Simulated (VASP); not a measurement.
Here is a VASP 6.6.1 calculation.

INCAR

```
PREC = Accurate
ENCUT = 500
EDIFF = 1E-7
ISMEAR = 0
SIGMA = 0.1
LREAL = F
LASPH = T
NELM = 120
ALGO = Normal
ISIF = 3
LWAVE = F
LCHARG = F
IBRION = 2
NSW = 100
EDIFFG = -0.002
GGA_COMPAT = F
NELMIN = 4
```

KPOINTS

```
Automatic mesh
0
Gamma
  14 14 14
```

Contents of POSCAR:

```
W
1.0
    0.0000000000      1.9958246225      1.9958246225
    1.9958246225      0.0000000000      1.9958246225
    1.9958246225      1.9958246225      0.0000000000
W
1
Direct
    0.0000000000      0.0000000000      0.0000000000
```

Potentials or basis: VASP PAW LDA potentials, release 64 (W_sv).

Run with:

```sh
$ cat potpaw_LDA.64/W_sv/POTCAR > POTCAR
$ mpirun -np 1 vasp_std > vasp.out
```

Task: Predict the band gap on the k mesh.

Result: Zero (bands 7 and 8 overlap by 4.06 eV).

Task: Predict the space group after relaxing (to 0.1 Å).

Result: Fm-3m (No. 225).

Task: Predict the relaxed cell.

Result: a = 2.815 Å, b = 2.815 Å, c = 2.815 Å, α = 60.00°, β = 60.00°, γ = 60.00°.

Task: What does it give for the relaxed volume?

Result: 15.77 Å³/atom.

Final structure:
```cif
data_structure
_symmetry_space_group_name_H-M 'P 1'
_symmetry_Int_Tables_number 1
_cell_length_a 2.8151
_cell_length_b 2.8151
_cell_length_c 2.8151
_cell_angle_alpha 60.000
_cell_angle_beta 60.000
_cell_angle_gamma 60.000
_cell_volume 15.77
loop_
_atom_site_label
_atom_site_type_symbol
_atom_site_fract_x
_atom_site_fract_y
_atom_site_fract_z
_atom_site_occupancy
W1 W 0.00000 0.00000 0.00000 1
```

Caveat: spin-orbit coupling is left out, which moves the levels of the heavy elements.

The LDA cell relaxation behind this needed 19 s of wall time on one MPI rank of Intel Xeon (Emerald Rapids). The host was shared with other jobs, which can slow a run.
